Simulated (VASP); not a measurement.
Input of a VASP 6.6.1 run:

File INCAR:

```
SYSTEM = NbIn4P3
  ALGO = Normal
  EDIFF = 1E-6
  ENCUT = 520
  GGA = PE
  ISIF = 2
  ISMEAR = 0
  LASPH = .TRUE.
  LCHARG = .FALSE.
  LREAL = .FALSE.
  LWAVE = .FALSE.
  NBANDS = 50
  NELM = 60
  PREC = Accurate
  SIGMA = 0.1
```

File KPOINTS:

```
k-points
0
G
  6 6 2
  0 0 0
```

File POSCAR:

```
NbIn4P3
1.0
    5.3769066700      0.0000000000      0.0000000000
   -2.6884533300      4.6565377700      0.0000000000
    0.0000000000      0.0000000000      7.5088059700
Nb In P
1 4 3
Direct
    0.0000000000      0.0000000000      0.0000000000
    0.3333333300      0.6666666700      0.5000000000
    0.6666666700      0.3333333300      0.5000000000
    0.0000000000      0.0000000000      0.7255524100
    0.0000000000      0.0000000000      0.2744475900
    0.3333333300      0.6666666700      0.0000000000
    0.6666666700      0.3333333300      0.0000000000
    0.0000000000      0.0000000000      0.5000000000
```

Potentials or basis: VASP PAW PBE potentials, release 64 (Nb_sv, In_d, P).

Run with:

```bash
$ cat potpaw_PBE.64/Nb_sv/POTCAR potpaw_PBE.64/In_d/POTCAR potpaw_PBE.64/P/POTCAR > POTCAR
$ mpirun -np 1 vasp_std > vasp.out
```

Problem. Estimate the band gap on the k mesh.

Solution. Zero (bands 40 and 41 overlap by 0.82 eV).

Problem. What does it give for the largest force?

Solution. 18.312 eV/Å.

Problem. Estimate the pressure.

Solution. 47.3 GPa.

Stress tensor (GPa, compression positive):
```
 -7.42   0.00   0.00
  0.00  -7.42   0.00
  0.00   0.00 156.88
```

Caveat: the k points lie up to 0.42 Å⁻¹ apart, too coarse for converged energies and pressures of a metal; atoms lie so close that the PAW spheres overlap strongly, which falsifies energies and pressures; spin-orbit coupling is left out, which moves the levels of the heavy elements; forces of over 1 eV/Å act on the atoms, so gaps and moduli don't describe the material at rest.

Time and hardware: the PBE single point behind this (8 atoms in its input) needed 2.1 min (wall time) on one MPI rank of Intel Xeon 6975P-C (Granite Rapids). The host was shared with other jobs.
